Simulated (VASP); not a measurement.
Runs of VASP 6.6.1 on Nb. The structure is that of space group Im-3m (No. 229), or close to it. The cells are those of the table. 

```csv
cell,further INCAR settings,gap on the mesh (eV),pressure (GPa)
"a = 2.810 Å, angles 109.9, 109.9, 108.6°, 1 atom",ALGO = Fast; EDIFF = 1e-06; NBANDS = 12,none,11.0
"a = 2.911 Å, angles 109.1, 109.1, 110.3°, 1 atom",ALGO = Fast; EDIFF = 1e-07; NBANDS = 12,none,-7.4
"a = 2.940 Å, angles 108.7, 108.7, 111.1°, 1 atom",ALGO = Fast; EDIFF = 1e-07; NBANDS = 12,none,-11.3
"a = 2.940 Å, angles 109.9, 109.9, 108.7°, 1 atom",ALGO = Fast; EDIFF = 1e-06; NBANDS = 12,none,-11.3
"a = 2.926 Å, angles 108.3, 108.3, 111.9°, 1 atom",ALGO = Fast; EDIFF = 1e-06; NBANDS = 12,none,(a)
"a = 2.954 Å, angles 109.1, 109.1, 110.3°, 1 atom",ALGO = Fast; EDIFF = 1e-06; NBANDS = 12,none,-13.1
"a = 2.883 Å, angles 108.3, 108.3, 111.9°, 1 atom",ALGO = Fast; EDIFF = 1e-06; NBANDS = 12,none,-2.7
"a = 2.912 Å, angles 107.9, 107.9, 112.7°, 1 atom",ALGO = Fast; EDIFF = 1e-06; NBANDS = 12,none,(b)
"a = 2.897 Å, angles 108.7, 108.7, 111.1°, 1 atom",ALGO = Fast; EDIFF = 1e-07; NBANDS = 12,none,-5.2
"a = 2.897 Å, angles 109.9, 109.9, 108.7°, 1 atom",ALGO = Fast; EDIFF = 1e-06; NBANDS = 12,none,-5.3
"a = 2.911 Å, angles 110.3, 110.3, 107.9°, 1 atom",ALGO = Fast; EDIFF = 1e-06; NBANDS = 12,none,-7.4
"a = 2.883 Å, angles 110.7, 110.7, 107.0°, 1 atom",ALGO = Fast; EDIFF = 1e-06; NBANDS = 12,none,-2.7
```

Alike in all rows: task single point; level PBE; potentials or basis VASP PAW PBE potentials, release 64 (Nb_sv); no spin polarisation; k mesh 20 × 20 × 20; cutoff (eV) 520; smearing gaussian 0.15 eV.

**Question.** Fill in the values left out.

**Answer.** (a) -9.3; (b) -7.1.

Caveats: the cell stands under tension (at least some runs); the cell stands under pressure (at least some runs); the stress differs along the axes, from -6 to -1 GPa (at least some runs).

A k mesh can miss the band edges, and the runs leave out spin-orbit coupling on Nb.

A gap of «none» marks levels without a gap at the run's occupations.

Time and hardware: 12 timed runs behind this (PBE single point) needed 99 s to 2.2 min of wall time each (median 1.8 min), on one MPI rank of Intel Xeon Platinum 8559C (Emerald Rapids). Launch command: `mpirun -np 1 vasp_std > vasp.out`. The hosts were shared with other jobs, which can slow a run.
